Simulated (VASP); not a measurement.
# V (Im-3m) in VASP: further runs, part 2 of 2

VASP 6.6.1. Earlier steps stand in the parts before.

## (4) Electric field gradients, PBEsol, collinear spin, ferromagnetic start

Contents of INCAR:

```
SYSTEM = V
PREC = Accurate
ENCUT = 520
EDIFF = 1E-8
ISMEAR = -1
SIGMA = 0.05
LREAL = .False.
LASPH = .True.
NELM = 150
ALGO = Normal
ISIF = 2
LWAVE = .False.
LCHARG = .False.
ISPIN = 2
MAGMOM = 1.5
LORBIT = 11
LMAXMIX = 4
GGA = PS
LEFG = .True.
NBANDS = 16
```

Contents of KPOINTS:

```
regular mesh
0
Gamma
  16 16 16
  0 0 0
```

Contents of POSCAR:

```
V
1.0
   -1.4988666745      1.4988666745      1.4988666745
    1.4988666745     -1.4988666745      1.4988666745
    1.4988666745      1.4988666745     -1.4988666745
V
1
Direct
    0.0000000000      0.0000000000      0.0000000000
```

Potentials or basis: VASP PAW PBE potentials, release 64 (V_sv).

Started as:

```console
$ cat potpaw_PBE.64/V_sv/POTCAR > POTCAR
$ mpirun -np 1 vasp_std > vasp.out
```

OUTCAR:

```text
SYSTEM = V
   PREC = Accurate
   ENCUT = 520
   EDIFF = 1E-8
   ISMEAR = -1
   LREAL = .False.
   LASPH = .True.
   NELM = 150
   ISIF = 2
   ISPIN = 2
   LORBIT = 11
   GGA = PS

 ion  position               nearest neighbor table
   1  0.000  0.000  0.000-

  LATTYP: Found a body centered cubic cell.
 ALAT       =     2.9977333490

  Lattice vectors:

 A1 = (  -1.4988666745,   1.4988666745,   1.4988666745)
 A2 = (   1.4988666745,  -1.4988666745,   1.4988666745)
 A3 = (   1.4988666745,   1.4988666745,  -1.4988666745)

Analysis of symmetry for initial positions (statically):
=====================================================================
 Subroutine PRICEL returns:
 Original cell was already a primitive cell.

 Routine SETGRP: Setting up the symmetry group for a
 body centered cubic supercell.

 Subroutine GETGRP returns: Found 48 space group operations
 (whereof 48 operations were pure point group operations)
 out of a pool of 48 trial point group operations.

The static configuration has the point symmetry O_h .

Analysis of symmetry for dynamics (positions and initial velocities):
=====================================================================
 Subroutine PRICEL returns:
 Original cell was already a primitive cell.

 Routine SETGRP: Setting up the symmetry group for a
 body centered cubic supercell.

 Subroutine GETGRP returns: Found 48 space group operations
 (whereof 48 operations were pure point group operations)
 out of a pool of 48 trial point group operations.

The dynamic configuration has the point symmetry O_h .

Analysis of structural, dynamic, and magnetic symmetry:
[... 632 lines left out ...]
      6       9.9706      0.00028
[... 435 lines left out ...]
      5       6.8800      1.00000
      6       8.5931      1.00000
[... 8 lines left out ...]
     15      36.7556      0.00000
     16      40.5571      0.00000

 [... further k-points ...]

------------------------ aborting loop because EDIFF is reached ----------------------------------------

  FORCE on cell =-STRESS in cart. coord.  units (eV):
  Direction    XX          YY          ZZ          XY          YZ          ZX
  --------------------------------------------------------------------------------------
  -------------------------------------------------------------------------------------
  Total       -0.5727576     -0.5727576     -0.5727576      0.0000000     -0.0000000      0.0000000
  in kB      -68.1290726    -68.1290726    -68.1290726      0.0000000     -0.0000000      0.0000000
  external PRESSURE =     -68.1290726 kB  Pullay stress =       0.0000000 kB

 VOLUME and BASIS-vectors are now :
 -----------------------------------------------------------------------------
  energy-cutoff  :      520.00
  volume of cell :       13.47
      direct lattice vectors                 reciprocal lattice vectors
    -1.498866675  1.498866675  1.498866675     0.000000000  0.333585374  0.333585374
     1.498866675 -1.498866675  1.498866675     0.333585374  0.000000000  0.333585374
     1.498866675  1.498866675 -1.498866675     0.333585374  0.333585374  0.000000000

 POSITION                                       TOTAL-FORCE (eV/Angst)
 -----------------------------------------------------------------------------------
      0.00000      0.00000      0.00000         0.000000     -0.000000     -0.000000
 -----------------------------------------------------------------------------------
    total drift:                                0.000000      0.000000      0.000000

  FREE ENERGIE OF THE ION-ELECTRON SYSTEM (eV)
  ---------------------------------------------------
  free  energy   TOTEN  =        -9.6281909765 eV

  energy  without entropy=       -9.6117133925  energy(sigma->0) =       -9.61995218

 Electric field gradients (V/A^2)
---------------------------------------------------------------------
 ion       V_xx      V_yy      V_zz      V_xy      V_xz      V_yz
---------------------------------------------------------------------
   1       0.000     0.000     0.000     0.003     0.003     0.003
---------------------------------------------------------------------

 Electric field gradients after diagonalization (V/A^2)
 (convention: |V_zz| > |V_xx| > |V_yy|)
----------------------------------------------------------------------
 ion       V_xx      V_yy      V_zz     asymmetry (V_yy - V_xx)/ V_zz
----------------------------------------------------------------------
   1      -0.003    -0.003     0.005       0.000
----------------------------------------------------------------------

           NMR quadrupolar parameters

 Cq : quadrupolar parameter    Cq=e*Q*V_zz/h
 eta: asymmetry parameters     (V_yy - V_xx)/ V_zz
 Q  : nuclear electric quadrupole moment in mb (millibarn)
----------------------------------------------------------------------
 ion       Cq(MHz)       eta       Q (mb)
----------------------------------------------------------------------
   1       0.000       0.000       1.000
----------------------------------------------------------------------

 total charge

# of ion       s       p       d       tot
------------------------------------------
    1        2.343   6.225   3.088  11.656

 magnetization (x)

# of ion       s       p       d       tot
------------------------------------------
    1        0.000   0.000   0.000   0.000
```

stdout:

```text
POSCAR found type information on POSCAR V
 POSCAR found :  1 types and       1 ions
 scaLAPACK will be used
 -----------------------------------------------------------------------------
|                                                                             |
|                                                                             |
|     You enforced a specific xc type in the INCAR file but a different       |
|     I HOPE YOU KNOW WHAT YOU ARE DOING!                                     |
|                                                                             |
 -----------------------------------------------------------------------------

 LDA part: xc-table for (Slater+PW92), standard interpolation
 POSCAR, INCAR and KPOINTS ok, starting setup
 FFT: planning ... GRIDC
 FFT: planning ... GRID_SOFT
 FFT: planning ... GRID
 WAVECAR not read
 entering main loop
ion   1
```

Run time: 1.8 min. Hardware: 1 thread of Intel Xeon 8259CL, shared host; peak memory 0.16 GiB.

Results:

* Free energy: -9.6282 eV
* Pressure: -6.8 GPa
* Net moment: 0.00 μB per cell
* Largest electric field gradient by atom: under 0.05 V/Å² on every atom
* Valence electrons inside the program's atomic spheres: V 11.66

Levels at points of the mesh, in eV from the Fermi level:
Spin up:
```tsv
k point	band 2	band 3	band 4	band 5	band 6	band 7	band 8	band 9	band 10	band 11
(0.00, 0.00, 0.00)	-36.88	-36.88	-36.88	-6.60	0.41	0.41	0.41	2.41	2.41	20.49
(0.50, 0.00, 0.00)	-37.79	-37.17	-36.89	-3.19	-1.14	1.65	2.42	2.77	4.14	10.17
(0.50, 0.50, 0.50)	-37.50	-37.50	-37.50	-3.01	-3.01	3.74	3.74	3.74	10.17	10.17
```
Spin down:
```
           k point  band 4  band 5  band 6  band 7  band 8  band 9
(0.00, 0.00, 0.00)  -36.88   -6.60    0.41    0.41    0.41    2.41
(0.50, 0.00, 0.00)  -36.89   -3.19   -1.14    1.65    2.42    2.77
(0.50, 0.50, 0.50)  -37.50   -3.01   -3.01    3.74    3.74    3.74
```

Caveat: the cell stands under tension; the moments typed at the start vanished in this run; the PAW data sets were made with another functional, which shifts forces and pressure a little.

## (5) Electric field gradients, r2SCAN, collinear spin, ferromagnetic start

POSCAR is that of step 4.

Contents of INCAR.step1:

```
SYSTEM = V
PREC = Accurate ; ENCUT = 520
ISMEAR = -1 ; SIGMA = 0.05
LREAL = .False. ; LASPH = .True.
NELM = 150 ; ISPIN = 2
MAGMOM = 1.5 ; LMAXMIX = 4
NBANDS = 16 ; GGA = PE
ALGO = Normal ; EDIFF = 1E-4
LWAVE = .True. ; LCHARG = .False.
```

Contents of INCAR.step2:

```
SYSTEM = V
PREC = Accurate ; ENCUT = 520
EDIFF = 1E-8 ; ISMEAR = -1
SIGMA = 0.05 ; LREAL = .False.
LASPH = .True. ; NELM = 150
ALGO = Normal ; ISIF = 2
LWAVE = .False. ; LCHARG = .False.
ISPIN = 2 ; MAGMOM = 1.5
LORBIT = 11 ; LMAXMIX = 4
METAGGA = R2SCAN ; LMIXTAU = .True.
LEFG = .True. ; NBANDS = 16
ISTART = 1
```

KPOINTS is that of step 4.

Potentials or basis: VASP PAW PBE potentials, release 64 (V_sv).

Started as:

```console
$ cat potpaw_PBE.64/V_sv/POTCAR > POTCAR
$ cp INCAR.step1 INCAR
$ mpirun -np 1 vasp_std > vasp.out
$ cp INCAR.step2 INCAR
$ mpirun -np 1 vasp_std > vasp.out
```

OUTCAR:

```text
SYSTEM = V
   PREC = Accurate
   ENCUT = 520
   EDIFF = 1E-8
   ISMEAR = -1
   LREAL = .False.
   LASPH = .True.
   NELM = 150
   ISIF = 2
   ISPIN = 2
   LORBIT = 11
   METAGGA = R2SCAN
   ISTART = 1

 ion  position               nearest neighbor table
   1  0.000  0.000  0.000-

  LATTYP: Found a body centered cubic cell.
 ALAT       =     2.9977333490

  Lattice vectors:

 A1 = (  -1.4988666745,   1.4988666745,   1.4988666745)
 A2 = (   1.4988666745,  -1.4988666745,   1.4988666745)
 A3 = (   1.4988666745,   1.4988666745,  -1.4988666745)

Analysis of symmetry for initial positions (statically):
=====================================================================
 Subroutine PRICEL returns:
 Original cell was already a primitive cell.

 Routine SETGRP: Setting up the symmetry group for a
 body centered cubic supercell.

 Subroutine GETGRP returns: Found 48 space group operations
 (whereof 48 operations were pure point group operations)
 out of a pool of 48 trial point group operations.

The static configuration has the point symmetry O_h .

Analysis of symmetry for dynamics (positions and initial velocities):
=====================================================================
 Subroutine PRICEL returns:
 Original cell was already a primitive cell.

 Routine SETGRP: Setting up the symmetry group for a
 body centered cubic supercell.

 Subroutine GETGRP returns: Found 48 space group operations
 (whereof 48 operations were pure point group operations)
 out of a pool of 48 trial point group operations.

The dynamic configuration has the point symmetry O_h .

Analysis of structural, dynamic, and magnetic symmetry:
=====================================================================
 Subroutine PRICEL returns:
 Original cell was already a primitive cell.

 Routine SETGRP: Setting up the symmetry group for a
 body centered cubic supercell.

 Subroutine GETGRP returns: Found 48 space group operations
 (whereof 48 operations were pure point group operations)
 out of a pool of 48 trial point group operations.

The overall configuration has the point symmetry O_h .

 Subroutine INISYM returns: Found 48 space group operations
 (whereof 48 operations are pure point group operations),
 and found     1 'primitive' translations

----------------------------------------------------------------------------------------

                                     Primitive cell

  volume of cell :      13.4694

  direct lattice vectors                    reciprocal lattice vectors
    -1.498866675  1.498866675  1.498866675     0.000000000  0.333585374  0.333585374
     1.498866675 -1.498866675  1.498866675     0.333585374  0.000000000  0.333585374
     1.498866675  1.498866675 -1.498866675     0.333585374  0.333585374  0.000000000

  length of vectors
     2.596113234  2.596113234  2.596113234     0.471760960  0.471760960  0.471760960

  position of ions in fractional coordinates (direct lattice)
     0.000000000  0.000000000  0.000000000

  ion indices of the primitive-cell ions
   primitive index   ion index
                 1           1

[... 93 lines left out ...]
  Fermi-wavevector in a.u.,A,eV,Ry     =   1.617855  3.057303 35.612638  2.617455
  Thomas-Fermi vector in A             =   2.712212
   LORBIT       =     11    0 simple, 1 ext, 2 COOP (PROOUT), +10 PAW based schemes
   METAGGA = R2SCAN    functional components
   LHFCALC =     F    Hartree Fock is set to
   AEXX    =    0.0000 exact exchange contribution
   IVDW    =     0    specifies the selected vdW correction
   LEPSILON=     F    determine dielectric tensor
   LRPA    =     F    only Hartree local field effects (RPA)
 spin polarized calculation
  energy-cutoff  :      520.00
  volume of cell :       13.47
 maximum number of plane-waves:       378
   NGX =  9   NGY =  9   NGZ =  9

 number of electron      12.9999990 magnetization       0.0001656

 number of electron      12.9999990 magnetization      -0.0000027

 Free energy of the ion-electron system (eV)
  ---------------------------------------------------
  ext. energy  EPLUGINS =         0.00000000
  ---------------------------------------------------
  free energy    TOTEN  =       -14.13342596 eV

  energy without entropy =      -14.11839289  energy(sigma->0) =      -14.12590943

 E-fermi :   9.6574     XC(G=0): -14.0680

 val. band max:        9.6571485955   @ k =   0.1875   0.0625   0.0000
 cond. band min:       9.6885372204   @ k =  -0.1875   0.1875   0.0625
 fundamental gap:      0.0313886249
 Fermi energy:         9.6573672023

 spin component 1

 k-point     1 :       0.0000    0.0000    0.0000
  band No.  band energies     occupation
      1     -56.6696      1.00000
      2     -28.8197      1.00000
      3     -28.8196      1.00000
      4     -28.8196      1.00000
      5       2.6009      1.00000
      6      10.1389      0.00007
[... 435 lines left out ...]
      5       6.7719      1.00000
      6       8.6624      1.00000
[... 8 lines left out ...]
     15      38.0175      0.00000
     16      42.0943      0.00000

 [... further k-points ...]

 spin component 2

 k-point     1 :       0.0000    0.0000    0.0000
  band No.  band energies     occupation
      1     -56.6696      1.00000
      2     -28.8197      1.00000
      3     -28.8196      1.00000
      4     -28.8196      1.00000
      5       2.6009      1.00000
      6      10.1389      0.00007
[... 435 lines left out ...]
      5       6.7719      1.00000
      6       8.6624      1.00000
[... 8 lines left out ...]
     15      38.0175      0.00000
     16      42.0943      0.00000

 [... further k-points ...]

------------------------ aborting loop because EDIFF is reached ----------------------------------------

  FORCE on cell =-STRESS in cart. coord.  units (eV):
  Direction    XX          YY          ZZ          XY          YZ          ZX
  --------------------------------------------------------------------------------------
  -------------------------------------------------------------------------------------
  Total       -0.1629024     -0.1629024     -0.1629024      0.0000000     -0.0000000      0.0000000
  in kB      -19.3771099    -19.3771099    -19.3771099      0.0000000     -0.0000000      0.0000000
  external PRESSURE =     -19.3771099 kB  Pullay stress =       0.0000000 kB

 VOLUME and BASIS-vectors are now :
 -----------------------------------------------------------------------------
  energy-cutoff  :      520.00
  volume of cell :       13.47
      direct lattice vectors                 reciprocal lattice vectors
    -1.498866675  1.498866675  1.498866675     0.000000000  0.333585374  0.333585374
     1.498866675 -1.498866675  1.498866675     0.333585374  0.000000000  0.333585374
     1.498866675  1.498866675 -1.498866675     0.333585374  0.333585374  0.000000000

 POSITION                                       TOTAL-FORCE (eV/Angst)
 -----------------------------------------------------------------------------------
      0.00000      0.00000      0.00000        -0.000000      0.000000      0.000000
 -----------------------------------------------------------------------------------
    total drift:                                0.000000     -0.000000     -0.000000

  FREE ENERGIE OF THE ION-ELECTRON SYSTEM (eV)
  ---------------------------------------------------
  free  energy   TOTEN  =       -14.1334259597 eV

  energy  without entropy=      -14.1183928933  energy(sigma->0) =      -14.12590943

 Electric field gradients (V/A^2)
---------------------------------------------------------------------
 ion       V_xx      V_yy      V_zz      V_xy      V_xz      V_yz
---------------------------------------------------------------------
   1      -0.000    -0.000     0.000     0.003     0.003     0.003
---------------------------------------------------------------------

 Electric field gradients after diagonalization (V/A^2)
 (convention: |V_zz| > |V_xx| > |V_yy|)
----------------------------------------------------------------------
 ion       V_xx      V_yy      V_zz     asymmetry (V_yy - V_xx)/ V_zz
----------------------------------------------------------------------
   1      -0.003    -0.003     0.005       0.000
----------------------------------------------------------------------

           NMR quadrupolar parameters

 Cq : quadrupolar parameter    Cq=e*Q*V_zz/h
 eta: asymmetry parameters     (V_yy - V_xx)/ V_zz
 Q  : nuclear electric quadrupole moment in mb (millibarn)
----------------------------------------------------------------------
 ion       Cq(MHz)       eta       Q (mb)
----------------------------------------------------------------------
   1       0.000       0.000       1.000
----------------------------------------------------------------------

 total charge

# of ion       s       p       d       tot
------------------------------------------
    1        2.338   6.238   3.041  11.618

 magnetization (x)

# of ion       s       p       d       tot
------------------------------------------
    1       -0.000  -0.000  -0.000  -0.000
```

Wall time 8.7 min (1 thread of Intel Xeon 8259CL, shared host); peak memory 0.17 GiB.

What came out:

```yaml
Free_energy: -14.1334 eV
Pressure: -1.9 GPa
Net_moment: 0.00 μB per cell
Largest_electric_field_gradient_by_atom: under 0.05 V/Å² on every atom
Valence_electrons_inside_the_program's_atomic_spheres: V 11.62
```

Caveat: the moments typed at the start vanished in this run; the PAW data sets were made with another functional, which shifts forces and pressure a little.

## (6) Overview

| task | level | potentials or basis | spin | k mesh for the DOS | occupations for the DOS | gap on the mesh (eV) | pressure (GPa) | moment (μB) |
| --- | --- | --- | --- | --- | --- | --- | --- | --- |
| single point | PBE | VASP PAW PBE potentials, release 64 (V_sv) | off | 24 × 24 × 24 | tetrahedron | - | - | - |
| electric field gradients | LDA | VASP PAW LDA potentials, release 64 (V_sv) | collinear, ferromagnetic start | - | - | none | -12.7 | 0.00 |
| electric field gradients | PBEsol | VASP PAW PBE potentials, release 64 (V_sv) | collinear, ferromagnetic start | - | - | none | -6.8 | 0.00 |
| electric field gradients | r2SCAN | VASP PAW PBE potentials, release 64 (V_sv) | collinear, ferromagnetic start | - | - | none | -1.9 | 0.00 |

Alike in all rows: cell as given; k mesh 16 × 16 × 16; cutoff (eV) 520; smearing fermi-dirac 0.05 eV.

Caveats: the moments typed at the start vanished in this run (at least some runs); the cell stands under tension (at least some runs); the PAW data sets were made with another functional, which shifts forces and pressure a little (at least some runs).

Total energies depend on the potentials used, so only differences within one code and one set of settings carry meaning.

The gap in the log of VASP goes by the Fermi energy; the results here count the filled bands.